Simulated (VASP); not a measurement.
Here is a VASP 6.6.1 calculation.

The input POSCAR:

```
ZrS2
1.0
    1.7823799421      1.0290575394      6.1727897769
   -1.7823799421      1.0290575394      6.1727897769
    0.0000000000     -2.0581150787      6.1727897769
Zr S
1 2
Direct
   -0.0001166496     -0.0001166496     -0.0001166496
    0.4178923881      0.4178923881      0.4178923881
    0.2488909281      0.2488909281      0.2488909281
```

The input INCAR.step1:

```
SYSTEM = ZrS2
  PREC = Accurate
  ENCUT = 400
  EDIFF = 1E-5
  ISMEAR = 0
  SIGMA = 0.01
  LREAL = .FALSE.
  LASPH = .TRUE.
  NELM = 120
  ALGO = Normal
  ISIF = 2
  LWAVE = .TRUE.
  LCHARG = .FALSE.
  GGA = PE
  NBANDS = 19
  GGA_COMPAT = .FALSE.
```

The input INCAR.step2:

```
SYSTEM = ZrS2
  PREC = Accurate
  ENCUT = 400
  EDIFF = 1E-6
  ISMEAR = 0
  SIGMA = 0.01
  LREAL = .FALSE.
  LASPH = .TRUE.
  NELM = 120
  ALGO = Normal
  ISIF = 2
  LWAVE = .FALSE.
  LCHARG = .FALSE.
  GGA = PE
  LHFCALC = .TRUE.
  AEXX = 0.05
  HFSCREEN = 0.2078
  PRECFOCK = Normal
  ISTART = 1
  NBANDS = 19
  GGA_COMPAT = .FALSE.
```

Contents of KPOINTS:

```
regular mesh
0
G
  4 4 4
  0 0 0
```

Potentials or basis: VASP PAW PBE potentials, release 64 (Zr_sv, S).

Run with:

```sh
$ cat potpaw_PBE.64/Zr_sv/POTCAR potpaw_PBE.64/S/POTCAR > POTCAR
$ cp INCAR.step1 INCAR
$ mpirun -np 1 vasp_std > vasp.out
$ cp INCAR.step2 INCAR
$ mpirun -np 1 vasp_std > vasp.out
```

Question: Estimate the largest force.

Answer: 0.053 eV/Å.

Question: Predict the band gap on the k mesh.

Answer: 0.41 eV (least direct gap 1.27 eV).

Forces on the atoms (eV/Å):
```
Zr   0.000  0.000  0.005
S    0.000  0.000 -0.053
S    0.000  0.000  0.048
```

Caveat: the k points lie up to 0.52 Å⁻¹ apart; the PAW data sets were made with another functional, which shifts forces and pressure a little. A k mesh can miss the band edges.

The VASP run behind this (3 atoms in its input) took 26 min on one MPI rank of virtual AMD Turin. The host was shared, so the time is rough.
